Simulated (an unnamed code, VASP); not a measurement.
## Two plane-wave programs on CsCl

INCAR

```
SYSTEM = CsCl
  PREC = Accurate
  ENCUT = 500
  EDIFF = 1E-6
  ISMEAR = 0
  SIGMA = 0.02
  LREAL = .False.
  LASPH = .True.
  NELM = 120
  ALGO = Normal
  ISIF = 2
  LWAVE = .False.
  LCHARG = .True.
  GGA = PE
  LELF = .True.
  LVHAR = .True.
  NBANDS = 15
  GGA_COMPAT = .False.
```

File KPOINTS:

```
regular mesh
0
Gamma
  6 6 6
  0 0 0
```

Contents of POSCAR:

```
CsCl
1.0
    0.0000000000      3.6534888000      3.6534888000
    3.6534888000      0.0000000000      3.6534888000
    3.6534888000      3.6534888000      0.0000000000
Cs Cl
1 1
Direct
    0.0000000000      0.0000000000      0.0000000000
    0.5000000000      0.5000000000      0.5000000000
```

Input for the unnamed code:

```yaml
crystal:
  lattice:
    - [0.0, 3.6534888, 3.6534888]
    - [3.6534888, 0.0, 3.6534888]
    - [3.6534888, 3.6534888, 0.0]
  atoms:
    - { symbol: Cs, position: [0.0, 0.0, 0.0] }
    - { symbol: Cl, position: [0.5, 0.5, 0.5] }
basis:
  ecutwfc: 420
kpoints:
  mp_grid: { grid: [6, 6, 6] }
hamiltonian:
  xc: pbe
scf:
  occupations: { method: gaussian, width: 0.02 }
output:
  forces: true
  stress: true
  eigenvalues: true
  populations: true
```

Alike in both runs: task single point; functional PBE; k mesh 6 × 6 × 6; occupations gaussian, width 0.02 eV; no spin polarisation.

|  | VASP | unnamed code |
| --- | --- | --- |
| version | VASP 6.6.1 | unnamed code |
| potentials or method | VASP PAW PBE potentials, release 64 (Cs_sv, Cl) | scalar-relativistic, plane waves, PAW |
| plane-wave cutoff (eV) | 500 | 420 |
| valence electrons in the cell | 16 | 16 |

VASP gave:

| Quantity | Value |
| --- | --- |
| gap on the k mesh at the Fermi level (eV) | 4.56 |
| least direct gap on the mesh (eV) | 4.56 |
| pressure (GPa) | -0.9 |

Problem. Which values does the unnamed code return?

Solution. gap on the k mesh at the Fermi level (eV): 4.57; least direct gap on the mesh (eV): 4.57; pressure (GPa): -0.9.

Neither program's run includes spin-orbit coupling.

How long it took:

|  | unnamed code | VASP |
| --- | --- | --- |
| wall time | 3.9 s | not given |
| run on | 1 thread | 1 core |
| processor | not recorded | Intel Xeon 8259CL |
| launch command | `dft run input.yaml --threads 1 --pin off --max-ram 1331MiB --backend cpu --events-out ev --progress --plain --runs-dir out` | `mpirun -np 1 vasp_std > vasp.out` |

Each time is that of a single run on a shared host, so it is rough. A run may also have computed things that aren't shown. The unnamed code was a development build. These times show the scale of the cost.
